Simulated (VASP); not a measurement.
# BP in VASP: a series of runs, part 3 of 3

VASP 6.6.1. Earlier steps stand in the parts before.

### Step 5. Single point, PBEsol

Input file INCAR:

```
SYSTEM = BP
ALGO     = Normal         ! electronic algorithm
EDIFF    = 1E-7           ! SCF threshold, eV
ENCUT    = 520            ! plane-wave cutoff, eV
GGA      = PS             ! functional
ISIF     = 2              ! what is computed and relaxed
ISMEAR   = 0              ! smearing method
LASPH    = .TRUE.         ! aspherical terms in the spheres
LCHARG   = .FALSE.        ! write CHGCAR
LREAL    = .FALSE.        ! projectors in reciprocal space
LWAVE    = .FALSE.        ! write WAVECAR
NBANDS   = 11             ! bands
NELM     = 80             ! most SCF steps
PREC     = Accurate       ! precision mode
SIGMA    = 0.02           ! smearing width, eV
```

Input file KPOINTS:

```
k-points
0
G
  10 10 10
  0 0 0
```

Input file POSCAR:

```
BP
1.0
    0.0000000000      2.2388713781      2.2388713781
    2.2388713781      0.0000000000      2.2388713781
    2.2388713781      2.2388713781      0.0000000000
B P
1 1
Direct
    0.0000000000      0.0000000000      0.0000000000
    0.2500000000      0.2500000000      0.2500000000
```

Potentials or basis: VASP PAW PBE potentials, release 64 (B, P).

Command:

```
$ cat potpaw_PBE.64/B/POTCAR potpaw_PBE.64/P/POTCAR > POTCAR
$ mpirun -np 1 vasp_std > vasp.out
```

OUTCAR:

```text
SYSTEM = BP
   EDIFF = 1E-7
   ENCUT = 520
   GGA = PS
   ISIF = 2
   ISMEAR = 0
   LASPH = .TRUE.
   LREAL = .FALSE.
   NELM = 80
   PREC = Accurate

 ion  position               nearest neighbor table
   1  0.000  0.000  0.000-   2 1.94   2 1.94   2 1.94   2 1.94
   2  0.250  0.250  0.250-   1 1.94   1 1.94   1 1.94   1 1.94

  LATTYP: Found a face centered cubic cell.
 ALAT       =     4.4777427562

  Lattice vectors:

 A1 = (   0.0000000000,   2.2388713781,   2.2388713781)
 A2 = (   2.2388713781,   0.0000000000,   2.2388713781)
 A3 = (   2.2388713781,   2.2388713781,   0.0000000000)

Analysis of symmetry for initial positions (statically):
=====================================================================
 Subroutine PRICEL returns:
 Original cell was already a primitive cell.

 Routine SETGRP: Setting up the symmetry group for a
 face centered cubic supercell.

 Subroutine GETGRP returns: Found 24 space group operations
 (whereof 24 operations were pure point group operations)
 out of a pool of 48 trial point group operations.

The static configuration has the point symmetry T_d .

Analysis of symmetry for dynamics (positions and initial velocities):
=====================================================================
 Subroutine PRICEL returns:
 Original cell was already a primitive cell.

 Routine SETGRP: Setting up the symmetry group for a
 face centered cubic supercell.

 Subroutine GETGRP returns: Found 24 space group operations
 (whereof 24 operations were pure point group operations)
 out of a pool of 48 trial point group operations.

The dynamic configuration has the point symmetry T_d .

 Subroutine INISYM returns: Found 24 space group operations
 (whereof 24 operations are pure point group operations),
 and found     1 'primitive' translations

----------------------------------------------------------------------------------------

                                     Primitive cell

  volume of cell :      22.4449

  direct lattice vectors                    reciprocal lattice vectors
     0.000000000  2.238871378  2.238871378    -0.223326809  0.223326809  0.223326809
     2.238871378  0.000000000  2.238871378     0.223326809 -0.223326809  0.223326809
     2.238871378  2.238871378  0.000000000     0.223326809  0.223326809 -0.223326809

  length of vectors
     3.166242267  3.166242267  3.166242267     0.386813379  0.386813379  0.386813379

  position of ions in fractional coordinates (direct lattice)
     0.000000000  0.000000000  0.000000000
     0.250000000  0.250000000  0.250000000

  ion indices of the primitive-cell ions
   primitive index   ion index
                 1           1
                 2           2

----------------------------------------------------------------------------------------

 KPOINTS: k-points

Automatic generation of k-mesh.
 Grid dimensions read from file:
 generate k-points for:   10   10   10

 Generating k-lattice:

  Cartesian coordinates                     Fractional coordinates (reciprocal lattice)
    -0.022332681  0.022332681  0.022332681     0.100000000  0.000000000  0.000000000
     0.022332681 -0.022332681  0.022332681     0.000000000  0.100000000  0.000000000
     0.022332681  0.022332681 -0.022332681     0.000000000  0.000000000  0.100000000

  Length of vectors
     0.038681338  0.038681338  0.038681338

  Shift w.r.t. Gamma in fractional coordinates (k-lattice)
     0.000000000  0.000000000  0.000000000

 Subroutine IBZKPT returns following result:
 ===========================================

 Found     47 irreducible k-points:

 Following reciprocal coordinates:
            Coordinates               Weight
  0.000000  0.000000  0.000000      1.000000
  0.100000  0.000000  0.000000      8.000000
  0.200000  0.000000  0.000000      8.000000
  0.300000  0.000000  0.000000      8.000000
  0.400000  0.000000  0.000000      8.000000
  0.500000  0.000000  0.000000      4.000000
[... 16 lines left out ...]
  0.300000  0.300000  0.000000      6.000000
  0.400000  0.300000  0.000000     24.000000
 [... further k-points ...]
   k-points           NKPTS =     47   k-points in BZ     NKDIM =     47   number of bands    NBANDS=     11
   number of dos      NEDOS =    301   number of ions     NIONS =      2
   total plane-waves  NPLWV =  13824
   dimension x,y,z NGX =    24 NGY =   24 NGZ =   24
   dimension x,y,z NGXF=    48 NGYF=   48 NGZF=   48
   ions per type =               1   1
   NGX,Y,Z   is equivalent  to a cutoff of  12.60, 12.60, 12.60 a.u.
   NGXF,Y,Z  is equivalent  to a cutoff of  25.20, 25.20, 25.20 a.u.
 SYSTEM =  BP
   PREC   = accura    normal or accurate (medium, high low for compatibility)
   ISTART =      0    job   : 0-new  1-cont  2-samecut
   ICHARG =      2    charge: 1-file 2-atom 10-const
   ISPIN  =      1    spin polarized calculation?
   LNONCOLLINEAR =      F non collinear calculations
   LSORBIT =      F    spin-orbit coupling
   LASPH  =      T    aspherical Exc in radial PAW
   ENCUT  =  520.0 eV  38.22 Ry    6.18 a.u.   5.89  5.89  5.89*2*pi/ulx,y,z
   NELM   =     80;   NELMIN=  2; NELMDL= -5     # of ELM steps
   EDIFF  = 0.1E-06   stopping-criterion for ELM
   LREAL  =      F    real-space projection
   EDIFFG = 0.1E-05   stopping-criterion for IOM
   NSW    =      0    number of steps for IOM
   IBRION =     -1    ionic relax: 0-MD 1-quasi-New 2-CG
   NFREE  =      0    steps in history (QN), initial steepest desc. (CG)
   ISIF   =      2    stress and relaxation
   ISYM   =      2    0-nonsym 1-usesym 2-fastsym
   POTIM  = 0.5000    time-step for ionic-motion
   TEBEG  =    0.0;   TEEND  =   0.0 temperature during run
   PSTRESS=    0.0 pullay stress
   NELECT =       8.0000    total number of electrons
   NUPDOWN=      -1.0000    fix difference up-down
   EMIN   =  10.00;   EMAX   =-10.00  energy-range for DOS
   EFERMI =   0.00;   METHOD = LEGACY
   ISMEAR =     0;   SIGMA  =   0.02  broadening in eV -4-tet -1-fermi 0-gaus
   EFERMI_NEDOS =   21; number of points for ismear=-14 and -15
   IALGO  =     38    algorithm
   IMIX   =      4    mixing-type and parameters
     AMIX     =   0.40;   BMIX     =  1.00
     AMIX_MAG =   1.60;   BMIX_MAG =  1.00
  volume/ion in A,a.u.               =      11.22        75.73
  Fermi-wavevector in a.u.,A,eV,Ry     =   1.160733  2.193467 18.331146  1.347301
  Thomas-Fermi vector in A             =   2.297312
   LORBIT       =      0    0 simple, 1 ext, 2 COOP (PROOUT), +10 PAW based schemes
   GGA     = PS    functional components
   LHFCALC =     F    Hartree Fock is set to
   AEXX    =    0.0000 exact exchange contribution
   IVDW    =     0    specifies the selected vdW correction
   LEPSILON=     F    determine dielectric tensor
   LRPA    =     F    only Hartree local field effects (RPA)
 non-spin polarized calculation
 Gauss-broadening in eV      SIGMA  =   0.02
  energy-cutoff  :      520.00
  volume of cell :       22.44
 maximum number of plane-waves:       620
   NGX = 11   NGY = 11   NGZ = 11

 number of electron       8.0000001 magnetization

 Free energy of the ion-electron system (eV)
  ---------------------------------------------------
  ext. energy  EPLUGINS =         0.00000000
  ---------------------------------------------------
  free energy    TOTEN  =       -13.66295007 eV

  energy without entropy =      -13.66295007  energy(sigma->0) =      -13.66295007

 E-fermi :   8.0001     XC(G=0): -11.2154

 val. band max:        7.8859484724   @ k =   0.0000   0.0000   0.0000
 cond. band min:       8.9644930991   @ k =   0.4000   0.4000   0.0000
 fundamental gap:      1.0785446267
 Fermi energy:         8.0000535583

 k-point     1 :       0.0000    0.0000    0.0000
  band No.  band energies     occupation
      1      -7.9745      2.00000
      2       7.8859      2.00000
      3       7.8859      2.00000
      4       7.8859      2.00000
      5      11.3052      0.00000
      6      11.3052      0.00000
      7      11.3052      0.00000
      8      15.8429      0.00000
      9      19.4102      0.00000
     10      20.1271      0.00000
     11      20.1271      0.00000
[... 309 lines left out ...]
 k-point    24 :       0.4000    0.3000    0.0000
  band No.  band energies     occupation
      1      -4.9175      2.00000
      2       1.6345      2.00000
      3       3.6463      2.00000
      4       4.2161      2.00000
      5       9.5679      0.00000
      6      11.3708      0.00000
      7      17.5985      0.00000
      8      17.6339      0.00000
      9      22.2918      0.00000
     10      23.3825      0.00000
     11      25.3962      0.00000

 [... further k-points ...]
[... 5 lines left out ...]
  --------------------------------------------------------------------------------------
  -------------------------------------------------------------------------------------
  Total        0.7227943      0.7227943      0.7227943      0.0000000      0.0000000     -0.0000000
  in kB       51.5950316     51.5950316     51.5950316      0.0000000      0.0000000     -0.0000000
  external PRESSURE =      51.5950316 kB  Pullay stress =       0.0000000 kB

 VOLUME and BASIS-vectors are now :
 -----------------------------------------------------------------------------
  energy-cutoff  :      520.00
  volume of cell :       22.44
      direct lattice vectors                 reciprocal lattice vectors
     0.000000000  2.238871378  2.238871378    -0.223326809  0.223326809  0.223326809
     2.238871378  0.000000000  2.238871378     0.223326809 -0.223326809  0.223326809
     2.238871378  2.238871378  0.000000000     0.223326809  0.223326809 -0.223326809

 POSITION                                       TOTAL-FORCE (eV/Angst)
 -----------------------------------------------------------------------------------
      0.00000      0.00000      0.00000         0.000000     -0.000000     -0.000000
      1.11944      1.11944      1.11944         0.000000      0.000000      0.000000
 -----------------------------------------------------------------------------------
    total drift:                                0.000000      0.000000      0.000000

  FREE ENERGIE OF THE ION-ELECTRON SYSTEM (eV)
  ---------------------------------------------------
  free  energy   TOTEN  =       -13.6629500739 eV

  energy  without entropy=      -13.6629500739  energy(sigma->0) =      -13.66295007
```

It took 4.5 s on 1 thread of Intel Xeon Platinum 8488C (Sapphire Rapids), shared host; peak memory 0.13 GiB.

Results:

- Free energy: -13.6630 eV
- Pressure: 5.2 GPa
- Band gap on the k mesh: 1.08 eV, indirect (least direct gap 3.42 eV)

Levels at points of the mesh, in eV from the valence-band top:
```tsv
k point	band 1	band 2	band 3	band 4	band 5	band 6	band 7	band 8	band 9
(0.00, 0.00, 0.00)	-15.86	0.00	0.00	0.00	3.42	3.42	3.42	7.96	11.52
(0.50, 0.00, 0.00)	-12.35	-9.39	-1.82	-1.82	3.98	4.68	4.68	10.06	14.86
(0.50, 0.50, 0.00)	-10.77	-8.81	-4.29	-4.29	1.15	1.48	12.47	12.47	15.62
```

Caveat: the PAW data sets were made with another functional, which shifts forces and pressure a little. A k mesh can miss the band edges.

### Step 6. Single point, PBEsol

Input file INCAR:

```
PREC = Accurate ; ENCUT = 520
EDIFF = 1E-7 ; ISMEAR = 0
SIGMA = 0.02 ; LREAL = F
LASPH = T ; NELM = 60
ALGO = Normal ; ISIF = 2
LWAVE = F ; LCHARG = F
GGA = PS ; NBANDS = 11
```

Input file KPOINTS:

```
regular mesh
0
Gamma
  10 10 10
```

POSCAR is that of step 5.

Potentials or basis: VASP PAW PBE potentials, release 64 (B, P).

Command:

```
$ cat potpaw_PBE.64/B/POTCAR potpaw_PBE.64/P/POTCAR > POTCAR
$ mpirun -np 1 vasp_std > vasp.out
```

It took 4.6 s on 1 thread of Intel Xeon Platinum 8488C (Sapphire Rapids), shared host; peak memory 0.13 GiB.

It converged, with:

```yaml
Free_energy: -13.6630 eV
Pressure: 5.2 GPa
Band_gap_on_the_k_mesh: 1.08 eV, indirect (least direct gap 3.42 eV)
```

Levels at points of the mesh, in eV from the valence-band top:
| k point | band 1 | band 2 | band 3 | band 4 | band 5 | band 6 | band 7 | band 8 |
| --- | --- | --- | --- | --- | --- | --- | --- | --- |
| (0.00, 0.00, 0.00) | -15.86 | 0.00 | 0.00 | 0.00 | 3.42 | 3.42 | 3.42 | 7.96 |
| (0.50, 0.00, 0.00) | -12.35 | -9.39 | -1.82 | -1.82 | 3.98 | 4.68 | 4.68 | 10.06 |
| (0.50, 0.50, 0.00) | -10.77 | -8.81 | -4.29 | -4.29 | 1.15 | 1.48 | 12.47 | 12.47 |

Caveat: the PAW data sets were made with another functional, which shifts forces and pressure a little. A k mesh can miss the band edges.

### Step 7. The runs side by side

```tsv
cell	k mesh	gap on the mesh (eV)	pressure (GPa)
a = 3.244, b = 3.196, c = 4.504 Å, 4 atoms	8 × 8 × 6	0.94	-1.7
a = 3.244, b = 3.184, c = 4.503 Å, 4 atoms	8 × 8 × 6	0.96	-1.1
a = 3.093 Å, angles 60.0°, 2 atoms	10 × 10 × 10	0.98	20.1
a = 3.166 Å, angles 60.0°, 2 atoms	10 × 10 × 10	1.08	5.2
```

Alike in all rows: task single point; level PBEsol; potentials or basis VASP PAW PBE potentials, release 64 (B, P); no spin polarisation; cutoff (eV) 520; smearing gaussian 0.02 eV.

Caveats: the PAW data sets were made with another functional, which shifts forces and pressure a little.

Absolute energies hang on the potentials; compare differences alone.
